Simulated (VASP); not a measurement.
Input of a VASP 6.6.1 run:

File POSCAR:

```
AlAs
1.0
    0.0000000000      2.8304000000      2.8304000000
    2.8304000000      0.0000000000      2.8304000000
    2.8304000000      2.8304000000      0.0000000000
Al As
1 1
Direct
    0.0000000000      0.0000000000      0.0000000000
    0.2500000000      0.2700000000      0.2500000000
```

The input INCAR.step1:

```
SYSTEM = AlAs
PREC = Accurate ; ENCUT = 550
ISMEAR = -1 ; SIGMA = 0.15
LREAL = .FALSE. ; LASPH = .TRUE.
NELM = 120 ; NBANDS = 11
GGA = PE ; ALGO = Normal
EDIFF = 1E-5 ; LWAVE = .TRUE.
LCHARG = .FALSE. ; GGA_COMPAT = .FALSE.
```

Contents of INCAR.step2:

```
SYSTEM = AlAs
PREC = Accurate ; ENCUT = 550
EDIFF = 1E-6 ; ISMEAR = -1
SIGMA = 0.15 ; LREAL = .FALSE.
LASPH = .TRUE. ; NELM = 120
ALGO = Normal ; ISIF = 2
LWAVE = .FALSE. ; LCHARG = .FALSE.
METAGGA = R2SCAN ; LMIXTAU = .TRUE.
NBANDS = 11 ; ISTART = 1
GGA_COMPAT = .FALSE.
```

Contents of KPOINTS:

```
Automatic mesh
0
Gamma
  4 4 4
  0.5 0.5 0.5
```

Potentials or basis: VASP PAW PBE potentials, release 64 (Al, As).

The run is started by

```sh
$ cat potpaw_PBE.64/Al/POTCAR potpaw_PBE.64/As/POTCAR > POTCAR
$ cp INCAR.step1 INCAR
$ mpirun -np 1 vasp_std > vasp.out
$ cp INCAR.step2 INCAR
$ mpirun -np 1 vasp_std > vasp.out
```

(1) What does it give for the largest force?

(2) Predict the band gap on the k mesh.

Answers

(1) 0.772 eV/Å.

(2) 2.13 eV (least direct gap 3.34 eV).

Caveat: the PAW data sets were made with another functional, which shifts forces and pressure a little; a shifted mesh leaves out Γ, where band edges can lie.

The r2SCAN single point behind this (2 atoms in its input) took 77 s (wall time) on one MPI rank of Intel Xeon Platinum 8375C (Ice Lake). The host was shared, so the time is rough.
